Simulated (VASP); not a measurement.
# NaRu (P2) in VASP: single point with PBE

Aim: the single point of NaRu with PBE.

Program: VASP 6.6.1. These are calculated values, not measurements. Logs are shortened: lines on timing, memory, paths and dates and some standing lists are left out, and cuts for length are marked.

## Step 1: The cell of the first run

The structure is monoclinic, space group P2 (No. 3). Conventional cell: a = 2.807 Å, b = 4.509 Å, c = 2.860 Å, α = 90.00°, β = 112.62°, γ = 90.00°. Na (site symmetry 2) has 4 Ru at 2.30 to 2.89 Å and 4 Na at 2.81 to 2.86 Å within 3.0 Å. Ru (site symmetry 2) has 4 Na at 2.30 to 2.89 Å and 4 Ru at 2.81 to 2.86 Å within 3.0 Å.

## Step 2: Single point, PBE

Contents of INCAR:

```
SYSTEM = NaRu
PREC     = Accurate       ! precision mode
ENCUT    = 520            ! plane-wave cutoff, eV
EDIFF    = 1E-6           ! SCF threshold, eV
ISMEAR   = 0              ! smearing method
SIGMA    = 0.1            ! smearing width, eV
LREAL    = .False.        ! projectors in reciprocal space
LASPH    = .True.         ! aspherical terms in the spheres
NELM     = 80             ! most SCF steps
ALGO     = Normal         ! electronic algorithm
ISIF     = 2              ! what is computed and relaxed
LWAVE    = .False.        ! write WAVECAR
LCHARG   = .False.        ! write CHGCAR
GGA      = PE             ! functional
NBANDS   = 18             ! bands
```

Contents of KPOINTS:

```
regular mesh
0
Gamma
  6 4 6
  0 0 0
```

Contents of POSCAR:

```
NaRu
1.0
    2.8068208600      0.0000000000      0.0000000000
    0.0000000000      4.5089000900      0.0000000000
   -1.1001876200      0.0000000000      2.6400539000
Na Ru
1 1
Direct
    0.0000000000      0.0642920900      0.0000000000
    0.5000000000      0.4357079100      0.5000000000
```

Potentials or basis: VASP PAW PBE potentials, release 64 (Na_pv, Ru_pv).

Launch:

```
$ cat potpaw_PBE.64/Na_pv/POTCAR potpaw_PBE.64/Ru_pv/POTCAR > POTCAR
$ mpirun -np 1 vasp_std > vasp.out
```

OUTCAR:

```text
SYSTEM = NaRu
   PREC = Accurate
   ENCUT = 520
   EDIFF = 1E-6
   ISMEAR = 0
   LREAL = .False.
   LASPH = .True.
   NELM = 80
   ISIF = 2
   GGA = PE

 ion  position               nearest neighbor table
   1  0.000  0.064  0.000-   2 2.30   2 2.30   2 2.89   2 2.89
   2  0.500  0.436  0.500-   1 2.30   1 2.30   1 2.89   1 2.89

  LATTYP: Found a simple monoclinic cell.
 ALAT       =     2.8068208600
 B/A-ratio  =     1.6064082159
 C/A-ratio  =     1.0189898330
 COS(beta)  =    -0.3846645881

  Lattice vectors:

 A1 = (   2.8068208600,   0.0000000000,   0.0000000000)
 A2 = (   0.0000000000,   4.5089000900,   0.0000000000)
 A3 = (  -1.1001876200,   0.0000000000,   2.6400539000)

Analysis of symmetry for initial positions (statically):
=====================================================================
 Subroutine PRICEL returns:
 Original cell was already a primitive cell.

 Routine SETGRP: Setting up the symmetry group for a
 simple monoclinic supercell.

 Subroutine GETGRP returns: Found  2 space group operations
 (whereof  2 operations were pure point group operations)
 out of a pool of  4 trial point group operations.

The static configuration has the point symmetry C_2 .

Analysis of symmetry for dynamics (positions and initial velocities):
=====================================================================
 Subroutine PRICEL returns:
 Original cell was already a primitive cell.

 Routine SETGRP: Setting up the symmetry group for a
 simple monoclinic supercell.

 Subroutine GETGRP returns: Found  2 space group operations
 (whereof  2 operations were pure point group operations)
 out of a pool of  4 trial point group operations.

The dynamic configuration has the point symmetry C_2 .

 Subroutine INISYM returns: Found  2 space group operations
 (whereof  2 operations are pure point group operations),
 and found     1 'primitive' translations

----------------------------------------------------------------------------------------

                                     Primitive cell

  volume of cell :      33.4117

  direct lattice vectors                    reciprocal lattice vectors
     2.806820860  0.000000000  0.000000000     0.356274964  0.000000000  0.148470190
     0.000000000  4.508900090  0.000000000     0.000000000  0.221783579  0.000000000
    -1.100187620  0.000000000  2.640053900     0.000000000  0.000000000  0.378780145

  length of vectors
     2.806820860  4.508900090  2.860121919     0.385973117  0.221783579  0.378780145

  position of ions in fractional coordinates (direct lattice)
     0.000000000  0.064292090  0.000000000
     0.500000000  0.435707910  0.500000000

  ion indices of the primitive-cell ions
   primitive index   ion index
                 1           1
                 2           2

----------------------------------------------------------------------------------------

 KPOINTS: regular mesh

Automatic generation of k-mesh.
 Grid dimensions read from file:
 generate k-points for:    6    4    6

 Generating k-lattice:

  Cartesian coordinates                     Fractional coordinates (reciprocal lattice)
     0.059379161  0.000000000  0.024745032     0.166666667  0.000000000  0.000000000
     0.000000000  0.055445895  0.000000000     0.000000000  0.250000000  0.000000000
     0.000000000  0.000000000  0.063130024     0.000000000  0.000000000  0.166666667

  Length of vectors
     0.064328853  0.055445895  0.063130024

  Shift w.r.t. Gamma in fractional coordinates (k-lattice)
     0.000000000  0.000000000  0.000000000

 Subroutine IBZKPT returns following result:
 ===========================================

 Found     60 irreducible k-points:

 Following reciprocal coordinates:
            Coordinates               Weight
  0.000000  0.000000  0.000000      1.000000
  0.166667  0.000000  0.000000      2.000000
  0.333333  0.000000  0.000000      2.000000
  0.500000  0.000000  0.000000      1.000000
  0.000000  0.250000  0.000000      2.000000
  0.166667  0.250000  0.000000      4.000000
[... 16 lines left out ...]
 -0.333333  0.250000  0.166667      4.000000
 -0.166667  0.250000  0.166667      4.000000
 [... further k-points ...]
   k-points           NKPTS =     60   k-points in BZ     NKDIM =     60   number of bands    NBANDS=     18
   number of dos      NEDOS =    301   number of ions     NIONS =      2
   total plane-waves  NPLWV =  20736
   dimension x,y,z NGX =    24 NGY =   36 NGZ =   24
   dimension x,y,z NGXF=    48 NGYF=   72 NGZF=   48
   ions per type =               1   1
   NGX,Y,Z   is equivalent  to a cutoff of  14.22, 13.27, 13.95 a.u.
   NGXF,Y,Z  is equivalent  to a cutoff of  28.43, 26.55, 27.90 a.u.
 SYSTEM =  NaRu
   PREC   = accura    normal or accurate (medium, high low for compatibility)
   ISTART =      0    job   : 0-new  1-cont  2-samecut
   ICHARG =      2    charge: 1-file 2-atom 10-const
   ISPIN  =      1    spin polarized calculation?
   LNONCOLLINEAR =      F non collinear calculations
   LSORBIT =      F    spin-orbit coupling
   LASPH  =      T    aspherical Exc in radial PAW
   ENCUT  =  520.0 eV  38.22 Ry    6.18 a.u.   5.22  8.38  5.32*2*pi/ulx,y,z
   NELM   =     80;   NELMIN=  2; NELMDL= -5     # of ELM steps
   EDIFF  = 0.1E-05   stopping-criterion for ELM
   LREAL  =      F    real-space projection
   EDIFFG = 0.1E-04   stopping-criterion for IOM
   NSW    =      0    number of steps for IOM
   IBRION =     -1    ionic relax: 0-MD 1-quasi-New 2-CG
   NFREE  =      0    steps in history (QN), initial steepest desc. (CG)
   ISIF   =      2    stress and relaxation
   ISYM   =      2    0-nonsym 1-usesym 2-fastsym
   POTIM  = 0.5000    time-step for ionic-motion
   TEBEG  =    0.0;   TEEND  =   0.0 temperature during run
   PSTRESS=    0.0 pullay stress
   NELECT =      21.0000    total number of electrons
   NUPDOWN=      -1.0000    fix difference up-down
   EMIN   =  10.00;   EMAX   =-10.00  energy-range for DOS
   EFERMI =   0.00;   METHOD = LEGACY
   ISMEAR =     0;   SIGMA  =   0.10  broadening in eV -4-tet -1-fermi 0-gaus
   EFERMI_NEDOS =   21; number of points for ismear=-14 and -15
   IALGO  =     38    algorithm
   IMIX   =      4    mixing-type and parameters
     AMIX     =   0.40;   BMIX     =  1.00
     AMIX_MAG =   1.60;   BMIX_MAG =  1.00
  volume/ion in A,a.u.               =      16.71       112.74
  Fermi-wavevector in a.u.,A,eV,Ry     =   1.402325  2.650009 26.756052  1.966514
  Thomas-Fermi vector in A             =   2.525098
   LORBIT       =      0    0 simple, 1 ext, 2 COOP (PROOUT), +10 PAW based schemes
   GGA     = PE    functional components
   LHFCALC =     F    Hartree Fock is set to
   AEXX    =    0.0000 exact exchange contribution
   IVDW    =     0    specifies the selected vdW correction
   LEPSILON=     F    determine dielectric tensor
   LRPA    =     F    only Hartree local field effects (RPA)
 non-spin polarized calculation
 Gauss-broadening in eV      SIGMA  =   0.10
  energy-cutoff  :      520.00
  volume of cell :       33.41
 maximum number of plane-waves:       916
 NGX is ok and might be reduce to    24
   NGX = 11   NGY = 17   NGZ = 11

 number of electron      21.0000005 magnetization

 Free energy of the ion-electron system (eV)
  ---------------------------------------------------
  ext. energy  EPLUGINS =         0.00000000
  ---------------------------------------------------
  free energy    TOTEN  =        -7.12928452 eV

  energy without entropy =       -7.10725967  energy(sigma->0) =       -7.11827209

 E-fermi :   5.4472     XC(G=0): -10.8068

 val. band max:        5.4325511516   @ k =  -0.3333   0.2500   0.3333
 cond. band min:       5.4497158590   @ k =  -0.1667   0.2500   0.3333
 fundamental gap:      0.0171647074
 Fermi energy:         5.4471674250

 k-point     1 :       0.0000    0.0000    0.0000
  band No.  band energies     occupation
      1     -36.2855      2.00000
      2     -36.2268      2.00000
      3     -36.2164      2.00000
      4     -17.9029      2.00000
      5     -17.8057      2.00000
      6     -17.6566      2.00000
[... 10 lines left out ...]
     17      21.6776      0.00000
     18      24.0031      0.00000

 k-point     2 :       0.1667    0.0000    0.0000
  band No.  band energies     occupation
      1     -36.3539      2.00000
      2     -36.2651      2.00000
      3     -36.2057      2.00000
      4     -17.8937      2.00000
      5     -17.8551      2.00000
      6     -17.6953      2.00000
[... 10 lines left out ...]
     17      21.4705      0.00000
     18      22.2587      0.00000

 k-point     3 :       0.3333    0.0000    0.0000
  band No.  band energies     occupation
      1     -36.5423      2.00000
      2     -36.2865      2.00000
      3     -36.1844      2.00000
      4     -17.9887      2.00000
      5     -17.8749      2.00000
      6     -17.7348      2.00000
[... 10 lines left out ...]
     17      18.7552      0.00000
     18      19.7605      0.00000

 k-point     4 :       0.5000    0.0000    0.0000
  band No.  band energies     occupation
      1     -36.6373      2.00000
      2     -36.2946      2.00000
      3     -36.1737      2.00000
      4     -18.0611      2.00000
      5     -17.8659      2.00000
      6     -17.7469      2.00000
[... 375 lines left out ...]
      4     -18.0337      2.00000
      5     -17.8591      2.00000
      6     -17.8021      2.00000
[... 10 lines left out ...]
     17      17.6136      0.00000
     18      19.5254      0.00000

 k-point    23 :      -0.3333    0.2500    0.1667
  band No.  band energies     occupation
      1     -36.5178      2.00000
      2     -36.3283      2.00000
      3     -36.1799      2.00000
      4     -17.9429      2.00000
      5     -17.8732      2.00000
      6     -17.7872      2.00000
[... 10 lines left out ...]
     17      18.6431      0.00000
     18      20.0381      0.00000

 k-point    24 :      -0.1667    0.2500    0.1667
  band No.  band energies     occupation
      1     -36.3376      2.00000
      2     -36.3234      2.00000
      3     -36.1996      2.00000
      4     -17.8935      2.00000
      5     -17.8357      2.00000
      6     -17.7469      2.00000
[... 10 lines left out ...]
     17      20.2622      0.00000
     18      21.5441      0.00000

 [... further k-points ...]
[... 5 lines left out ...]
  --------------------------------------------------------------------------------------
  -------------------------------------------------------------------------------------
  Total       -0.3715427      7.5454377      1.3123914      0.0000000      0.0000000      1.9289455
  in kB      -17.8164517    361.8236214     62.9326249      0.0000000      0.0000000     92.4980210
  external PRESSURE =     135.6465982 kB  Pullay stress =       0.0000000 kB

 VOLUME and BASIS-vectors are now :
 -----------------------------------------------------------------------------
  energy-cutoff  :      520.00
  volume of cell :       33.41
      direct lattice vectors                 reciprocal lattice vectors
     2.806820860  0.000000000  0.000000000     0.356274964  0.000000000  0.148470190
     0.000000000  4.508900090  0.000000000     0.000000000  0.221783579  0.000000000
    -1.100187620  0.000000000  2.640053900     0.000000000  0.000000000  0.378780145

 POSITION                                       TOTAL-FORCE (eV/Angst)
 -----------------------------------------------------------------------------------
      0.00000      0.28989      0.00000         0.000000     -5.102588      0.000000
      0.85332      1.96456      1.32003         0.000000      5.102588      0.000000
 -----------------------------------------------------------------------------------
    total drift:                               -0.000001     -0.000166      0.000003

  FREE ENERGIE OF THE ION-ELECTRON SYSTEM (eV)
  ---------------------------------------------------
  free  energy   TOTEN  =        -7.1292845176 eV

  energy  without entropy=       -7.1072596664  energy(sigma->0) =       -7.11827209
```

It took 18 s on 1 thread of AMD EPYC 9R45 (Zen 5), shared host; peak memory 0.14 GiB.

Results:

| Property | Result |
| --- | --- |
| Free energy | -7.1293 eV |
| Pressure | 13.6 GPa |
| Largest force | 5.103 eV/Å |

Forces in eV/Å, atoms in the order of the input:
```
Na   0.000 -5.103  0.000
Ru   0.000  5.103  0.000
```

Caveat: the k points lie up to 0.40 Å⁻¹ apart; forces of over 1 eV/Å act on the atoms, so gaps and moduli don't describe the material at rest.
